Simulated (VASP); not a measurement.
BN, 12 atoms in the cell. Symmetry: Cm, No. 8, monoclinic system. Conventional cell: a = 4.441 Å, b = 2.564 Å, c = 12.566 Å, α = 90.00°, β = 91.69°, γ = 90.00°. B (site symmetry m) has 4 N at 1.57 to 1.61 Å within 2.1 Å. B (site symmetry m) has 4 N at 1.57 Å within 2.1 Å. Within 2.1 Å of B (site symmetry m) lie 4 N at 1.57 Å. B (site symmetry m) has 4 N at 1.57 Å within 2.1 Å. Within 2.1 Å of B (site symmetry m) lie 4 N at 1.57 Å. B (site symmetry m) has 4 N at 1.57 Å within 2.1 Å. Within 2.1 Å of N (site symmetry m) lie 4 B at 1.57 Å. Within 2.1 Å of N (site symmetry m) lie 4 B at 1.57 Å.  This cell differs from its parent crystal: the part above a cut slid along it.

```yaml
Program: VASP 6.6.1
Task: single point
Functional: r2SCAN
Potentials_or_basis: VASP PAW PBE potentials, release 64 (B, N)
Cutoff: 520 eV
k_mesh: 10 × 10 × 2
Occupations: gaussian, width 0.05 eV
Spin: no spin polarisation
Dipole_correction: no
Further_INCAR_settings: ALGO = Normal; EDIFF = 1e-07; NBANDS = 36
```

Potentials or basis: VASP PAW PBE potentials, release 64 (B, N).

Launch:

```bash
$ cat potpaw_PBE.64/B/POTCAR potpaw_PBE.64/N/POTCAR > POTCAR
$ cp INCAR.step1 INCAR
$ mpirun -np 1 vasp_std > vasp.out
$ cp INCAR.step2 INCAR
$ mpirun -np 1 vasp_std > vasp.out
```

Hardware: 1 thread of AMD EPYC 7R13 Processor (Zen 3), on a shared host.

Problem. How long does it take, and how much memory?

Solution. Run time: 7.2 min on 1 thread of AMD EPYC 7R13 Processor (Zen 3) (shared host), peak memory 0.23 GiB. Counts: k points 62.
